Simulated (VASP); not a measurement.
Runs of VASP 6.6.1 on Mn. The structure is that of space group P6_3/mmc (No. 194), or close to it. The cells are those of the table. This isn't the form of Mn at room conditions, which is a 58-atom cubic cell.

```csv
cell,gap on the mesh (eV),pressure (GPa)
"a = 2.500, b = 2.500, c = 4.041 Å, angles 90.0, 90.0, 120.0°, 2 atoms",none,(a)
"a = 2.396, b = 2.396, c = 3.873 Å, angles 90.0, 90.0, 120.0°, 2 atoms",none,44.6
"a = 2.466, b = 2.466, c = 3.987 Å, angles 90.0, 90.0, 120.0°, 2 atoms",none,11.8
"a = 2.432, b = 2.432, c = 3.931 Å, angles 90.0, 90.0, 120.0°, 2 atoms",none,26.4
```

Alike in all rows: task single point; level RPBE; potentials or basis VASP PAW PBE potentials, release 64 (Mn_pv); no spin polarisation; k mesh 16 × 16 × 9; cutoff (eV) 520; smearing fermi-dirac 0.1 eV.

Q: Fill in the values left out.

A: (a) 0.1.

Caveats: the PAW data sets were made with another functional, which shifts forces and pressure a little; the run has no spin polarisation; the cell stands under pressure (at least some runs).

A gap of «none» marks levels without a gap at the run's occupations.

Run times: 4 timed runs behind this (RPBE single point; inputs of 2 atoms) took 2.3 to 2.9 min of wall time each, on one MPI rank of Intel Xeon Platinum 8375C (Ice Lake). Launch command: `mpirun -np 1 vasp_std > vasp.out`. The hosts were shared, so the times are rough.
